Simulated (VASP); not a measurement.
# Rb (P6_3/mmc) in VASP: single point with PBE

Aim: the single point of Rb with PBE.

Everything below comes from runs of VASP 6.6.1. Logs are shortened: lines on timing, memory, paths and dates and some standing lists are left out, and cuts for length are marked.

### Step 1. The cell of the first run

The structure is hexagonal, space group P6_3/mmc (No. 194). Conventional cell: a = 4.692 Å, b = 4.692 Å, c = 7.600 Å, α = 90.00°, β = 90.00°, γ = 120.00°.

This isn't the form of Rb at room conditions, which is bcc.

### Step 2. Single point, PBE

Input file INCAR:

```
SYSTEM = Rb
ALGO = Normal ; EDIFF = 1E-6
ENCUT = 520 ; GGA = PE
ISIF = 2 ; ISMEAR = -1
LASPH = .True. ; LCHARG = .True.
LELF = .True. ; LREAL = .False.
LVHAR = .True. ; LWAVE = .False.
NBANDS = 16 ; NELM = 100
PREC = Accurate ; SIGMA = 0.08
```

Input file KPOINTS:

```
k-points
0
Gamma
  10 10 5
  0 0 0
```

Input file POSCAR:

```
Rb
1.0
    4.6915093776      0.0000000000      0.0000000000
   -2.3457546888      4.0629663031      0.0000000000
    0.0000000000      0.0000000000      7.6002451918
Rb
2
Direct
    0.3333333333      0.6666666667      0.2500000000
    0.6666666667      0.3333333333      0.7500000000
```

Potentials or basis: VASP PAW PBE potentials, release 64 (Rb_sv).

Run with:

```
cat potpaw_PBE.64/Rb_sv/POTCAR > POTCAR
mpirun -np 1 vasp_std > vasp.out
```

OUTCAR:

```text
SYSTEM = Rb
   EDIFF = 1E-6
   ENCUT = 520
   GGA = PE
   ISIF = 2
   ISMEAR = -1
   LASPH = .True.
   LREAL = .False.
   NELM = 100
   PREC = Accurate

 ion  position               nearest neighbor table
   1  0.333  0.667  0.250-   2 4.67   2 4.67   2 4.67   2 4.67   2 4.67   2 4.67
   2  0.667  0.333  0.750-   1 4.67   1 4.67   1 4.67   1 4.67   1 4.67   1 4.67

  LATTYP: Found a hexagonal cell.
 ALAT       =     4.6915093776
 C/A-ratio  =     1.6200000000

  Lattice vectors:

 A1 = (   4.6915093776,   0.0000000000,   0.0000000000)
 A2 = (  -2.3457546888,   4.0629663031,   0.0000000000)
 A3 = (   0.0000000000,   0.0000000000,   7.6002451918)

Analysis of symmetry for initial positions (statically):
=====================================================================
 Subroutine PRICEL returns:
 Original cell was already a primitive cell.

 Routine SETGRP: Setting up the symmetry group for a
 hexagonal supercell.

 Subroutine GETGRP returns: Found 24 space group operations
 (whereof 12 operations were pure point group operations)
 out of a pool of 24 trial point group operations.

The static configuration has the point symmetry D_3d.
 The point group associated with its full space group is D_6h.

Analysis of symmetry for dynamics (positions and initial velocities):
=====================================================================
 Subroutine PRICEL returns:
 Original cell was already a primitive cell.

 Routine SETGRP: Setting up the symmetry group for a
 hexagonal supercell.

 Subroutine GETGRP returns: Found 24 space group operations
 (whereof 12 operations were pure point group operations)
 out of a pool of 24 trial point group operations.

The dynamic configuration has the point symmetry D_3d.
 The point group associated with its full space group is D_6h.

 Subroutine INISYM returns: Found 24 space group operations
 (whereof 12 operations are pure point group operations),
 and found     1 'primitive' translations

----------------------------------------------------------------------------------------

                                     Primitive cell

  volume of cell :     144.8717

  direct lattice vectors                    reciprocal lattice vectors
     4.691509378  0.000000000  0.000000000     0.213151018  0.123062798  0.000000000
    -2.345754689  4.062966303  0.000000000     0.000000000  0.246125595  0.000000000
     0.000000000  0.000000000  7.600245192     0.000000000  0.000000000  0.131574702

  length of vectors
     4.691509378  4.691509378  7.600245192     0.246125595  0.246125595  0.131574702

  position of ions in fractional coordinates (direct lattice)
     0.333333333  0.666666667  0.250000000
     0.666666667  0.333333333  0.750000000

  ion indices of the primitive-cell ions
   primitive index   ion index
                 1           1
                 2           2

----------------------------------------------------------------------------------------

 KPOINTS: k-points

Automatic generation of k-mesh.
 Grid dimensions read from file:
 generate k-points for:   10   10    5

 Generating k-lattice:

  Cartesian coordinates                     Fractional coordinates (reciprocal lattice)
     0.021315102  0.012306280  0.000000000     0.100000000  0.000000000  0.000000000
     0.000000000  0.024612560  0.000000000     0.000000000  0.100000000  0.000000000
     0.000000000  0.000000000  0.026314940     0.000000000  0.000000000  0.200000000

  Length of vectors
     0.024612560  0.024612560  0.026314940

  Shift w.r.t. Gamma in fractional coordinates (k-lattice)
     0.000000000  0.000000000  0.000000000

 Subroutine IBZKPT returns following result:
 ===========================================

 Found     42 irreducible k-points:

 Following reciprocal coordinates:
            Coordinates               Weight
  0.000000  0.000000  0.000000      1.000000
  0.100000  0.000000  0.000000      6.000000
  0.200000  0.000000  0.000000      6.000000
  0.300000  0.000000  0.000000      6.000000
  0.400000  0.000000  0.000000      6.000000
  0.500000  0.000000  0.000000      3.000000
[... 16 lines left out ...]
  0.300000  0.100000  0.200000     24.000000
  0.400000  0.100000  0.200000     24.000000
 [... further k-points ...]
   k-points           NKPTS =     42   k-points in BZ     NKDIM =     42   number of bands    NBANDS=     16
   number of dos      NEDOS =    301   number of ions     NIONS =      2
   total plane-waves  NPLWV =  77760
   dimension x,y,z NGX =    36 NGY =   36 NGZ =   60
   dimension x,y,z NGXF=    72 NGYF=   72 NGZF=  120
   ions per type =               2
   NGX,Y,Z   is equivalent  to a cutoff of  12.76, 12.76, 13.12 a.u.
   NGXF,Y,Z  is equivalent  to a cutoff of  25.51, 25.51, 26.25 a.u.
 SYSTEM =  Rb
   PREC   = accura    normal or accurate (medium, high low for compatibility)
   ISTART =      0    job   : 0-new  1-cont  2-samecut
   ICHARG =      2    charge: 1-file 2-atom 10-const
   ISPIN  =      1    spin polarized calculation?
   LNONCOLLINEAR =      F non collinear calculations
   LSORBIT =      F    spin-orbit coupling
   LASPH  =      T    aspherical Exc in radial PAW
   ENCUT  =  520.0 eV  38.22 Ry    6.18 a.u.   8.72  8.72 14.13*2*pi/ulx,y,z
   NELM   =    100;   NELMIN=  2; NELMDL= -5     # of ELM steps
   EDIFF  = 0.1E-05   stopping-criterion for ELM
   LREAL  =      F    real-space projection
   EDIFFG = 0.1E-04   stopping-criterion for IOM
   NSW    =      0    number of steps for IOM
   IBRION =     -1    ionic relax: 0-MD 1-quasi-New 2-CG
   NFREE  =      0    steps in history (QN), initial steepest desc. (CG)
   ISIF   =      2    stress and relaxation
   ISYM   =      2    0-nonsym 1-usesym 2-fastsym
   POTIM  = 0.5000    time-step for ionic-motion
   TEBEG  =    0.0;   TEEND  =   0.0 temperature during run
   PSTRESS=    0.0 pullay stress
   NELECT =      18.0000    total number of electrons
   NUPDOWN=      -1.0000    fix difference up-down
   EMIN   =  10.00;   EMAX   =-10.00  energy-range for DOS
   EFERMI =   0.00;   METHOD = LEGACY
   ISMEAR =    -1;   SIGMA  =   0.08  broadening in eV -4-tet -1-fermi 0-gaus
   EFERMI_NEDOS =   21; number of points for ismear=-14 and -15
   IALGO  =     38    algorithm
   IMIX   =      4    mixing-type and parameters
     AMIX     =   0.40;   BMIX     =  1.00
     AMIX_MAG =   1.60;   BMIX_MAG =  1.00
  volume/ion in A,a.u.               =      72.44       488.82
  Fermi-wavevector in a.u.,A,eV,Ry     =   0.816904  1.543725  9.079612  0.667333
  Thomas-Fermi vector in A             =   1.927256
   LORBIT       =      0    0 simple, 1 ext, 2 COOP (PROOUT), +10 PAW based schemes
   GGA     = PE    functional components
   LHFCALC =     F    Hartree Fock is set to
   AEXX    =    0.0000 exact exchange contribution
   IVDW    =     0    specifies the selected vdW correction
   LEPSILON=     F    determine dielectric tensor
   LRPA    =     F    only Hartree local field effects (RPA)
 non-spin polarized calculation
  energy-cutoff  :      520.00
  volume of cell :      144.87
 maximum number of plane-waves:      3923
 NGX is ok and might be reduce to    36

 number of electron      18.0000000 magnetization

 Free energy of the ion-electron system (eV)
  ---------------------------------------------------
  ext. energy  EPLUGINS =         0.00000000
  ---------------------------------------------------
  free energy    TOTEN  =        -1.79417346 eV

  energy without entropy =       -1.75654422  energy(sigma->0) =       -1.77535884

 E-fermi :   0.5943     XC(G=0):  -6.0477

 val. band max:        0.5785133531   @ k =   0.2000   0.2000   0.4000
 cond. band min:       0.6231567336   @ k =   0.5000   0.0000   0.0000
 fundamental gap:      0.0446433806
 Fermi energy:         0.5942564558

 k-point     1 :       0.0000    0.0000    0.0000
  band No.  band energies     occupation
      1     -28.2197      2.00000
      2     -28.2080      2.00000
      3     -12.4349      2.00000
      4     -12.2562      2.00000
      5     -12.2562      2.00000
      6     -12.2282      2.00000
[... 8 lines left out ...]
     15       4.7115      0.00000
     16       4.7115      0.00000

 k-point     2 :       0.1000    0.0000    0.0000
  band No.  band energies     occupation
      1     -28.2188      2.00000
      2     -28.2076      2.00000
      3     -12.4282      2.00000
      4     -12.2708      2.00000
      5     -12.2609      2.00000
      6     -12.2435      2.00000
[... 8 lines left out ...]
     15       4.6182      0.00000
     16       4.8393      0.00000

 k-point     3 :       0.2000    0.0000    0.0000
  band No.  band energies     occupation
      1     -28.2162      2.00000
      2     -28.2065      2.00000
      3     -12.4096      2.00000
      4     -12.3094      2.00000
      5     -12.2823      2.00000
      6     -12.2726      2.00000
[... 8 lines left out ...]
     15       4.6120      0.00000
     16       4.6857      0.00000

 k-point     4 :       0.3000    0.0000    0.0000
  band No.  band energies     occupation
      1     -28.2129      2.00000
      2     -28.2053      2.00000
      3     -12.3832      2.00000
      4     -12.3575      2.00000
      5     -12.3281      2.00000
      6     -12.2866      2.00000
[... 8 lines left out ...]
     15       4.3747      0.00000
     16       5.0582      0.00000
[... 324 lines left out ...]
 k-point    22 :       0.2000    0.1000    0.2000
  band No.  band energies     occupation
      1     -28.2133      2.00000
      2     -28.2065      2.00000
      3     -12.3898      2.00000
      4     -12.3299      2.00000
      5     -12.3168      2.00000
      6     -12.2801      2.00000
[... 8 lines left out ...]
     15       4.2384      0.00000
     16       4.8960      0.00000

 k-point    23 :       0.3000    0.1000    0.2000
  band No.  band energies     occupation
      1     -28.2103      2.00000
      2     -28.2054      2.00000
      3     -12.3948      2.00000
      4     -12.3654      2.00000
      5     -12.3312      2.00000
      6     -12.2951      2.00000
[... 8 lines left out ...]
     15       4.0098      0.00000
     16       5.0794      0.00000

 k-point    24 :       0.4000    0.1000    0.2000
  band No.  band energies     occupation
      1     -28.2082      2.00000
      2     -28.2050      2.00000
      3     -12.4130      2.00000
      4     -12.3842      2.00000
      5     -12.3259      2.00000
      6     -12.3009      2.00000
[... 8 lines left out ...]
     15       3.9483      0.00000
     16       5.1930      0.00000

 [... further k-points ...]
[... 5 lines left out ...]
  --------------------------------------------------------------------------------------
  -------------------------------------------------------------------------------------
  Total        0.8929526      0.8929526      0.9122563      0.0000000     -0.0000000      0.0000000
  in kB        9.8754203      9.8754203     10.0889056      0.0000000     -0.0000000      0.0000000
  external PRESSURE =       9.9465821 kB  Pullay stress =       0.0000000 kB

 VOLUME and BASIS-vectors are now :
 -----------------------------------------------------------------------------
  energy-cutoff  :      520.00
  volume of cell :      144.87
      direct lattice vectors                 reciprocal lattice vectors
     4.691509378  0.000000000  0.000000000     0.213151018  0.123062798  0.000000000
    -2.345754689  4.062966303  0.000000000     0.000000000  0.246125595  0.000000000
     0.000000000  0.000000000  7.600245192     0.000000000  0.000000000  0.131574702

 POSITION                                       TOTAL-FORCE (eV/Angst)
 -----------------------------------------------------------------------------------
     -0.00000      2.70864      1.90006        -0.000000      0.000000      0.000000
      2.34575      1.35432      5.70018         0.000000     -0.000000     -0.000000
 -----------------------------------------------------------------------------------
    total drift:                               -0.000000      0.000000     -0.000000

  FREE ENERGIE OF THE ION-ELECTRON SYSTEM (eV)
  ---------------------------------------------------
  free  energy   TOTEN  =        -1.7941734630 eV

  energy  without entropy=       -1.7565442171  energy(sigma->0) =       -1.77535884
```

It took 29 s on 1 thread of Intel Xeon 6975P-C (Granite Rapids), shared host; peak memory 0.28 GiB.

What came out:

```yaml
Free_energy: -1.7942 eV
Pressure: 1.0 GPa
Band_gap_on_the_k_mesh: zero (bands 9 and 10 overlap by 1.82 eV)
```

The gap in the log of VASP goes by the Fermi energy; the results here count the filled bands.